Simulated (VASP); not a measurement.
Here is a VASP 6.6.1 calculation.

The input INCAR:

```
PREC     = Accurate       # precision mode
ENCUT    = 600            # plane-wave cutoff, eV
EDIFF    = 1E-6           # SCF threshold, eV
ISMEAR   = 0              # smearing method
SIGMA    = 0.1            # smearing width, eV
LREAL    = False          # projectors in reciprocal space
LASPH    = True           # aspherical terms in the spheres
NELM     = 80             # most SCF steps
ALGO     = Normal         # electronic algorithm
ISIF     = 3              # what is computed and relaxed
LWAVE    = False          # write WAVECAR
LCHARG   = False          # write CHGCAR
GGA      = PE             # functional
IBRION   = 2              # ionic algorithm
NSW      = 90             # ionic steps
EDIFFG   = -0.04          # ionic threshold
```

KPOINTS

```
regular mesh
0
Gamma
  6 6 6
```

File POSCAR:

```
LiRe2
1.0
    4.2171126320      0.0000000000      0.0000000000
   -2.1085563160      3.6521266700      0.0000000000
    0.0000000000      0.0000000000      2.6807786504
Li Re
1 2
Direct
    0.0000000000      0.0000000000      0.0000000000
    0.3333333333      0.6666666667      0.5000000000
    0.6666666667      0.3333333333      0.5000000000
```

Potentials or basis: VASP PAW PBE potentials, release 64 (Li_sv, Re).

Launch:

```sh
$ cat potpaw_PBE.64/Li_sv/POTCAR potpaw_PBE.64/Re/POTCAR > POTCAR
$ mpirun -np 1 vasp_std > vasp.out
```

(1) Estimate the relaxed volume.

(2) Predict the relaxed cell.

Answers

(1) 14.69 Å³/atom.

(2) a = 4.566 Å, b = 4.566 Å, c = 2.442 Å, α = 90.00°, β = 90.00°, γ = 120.00°.

Caveat: the k points lie up to 0.43 Å⁻¹ apart in the final cell, too coarse for converged energies and pressures of a metal; the cutoff is under 1.25 times the usual one of these potentials, so pressure, stress and relaxed cells hold a basis-set (Pulay) error.

Run time: the PBE cell relaxation behind this (3 atoms in its input) needed 1.8 min (wall time) on one MPI rank of Intel Xeon 6975P-C (Granite Rapids). The host was shared, so the time is rough.
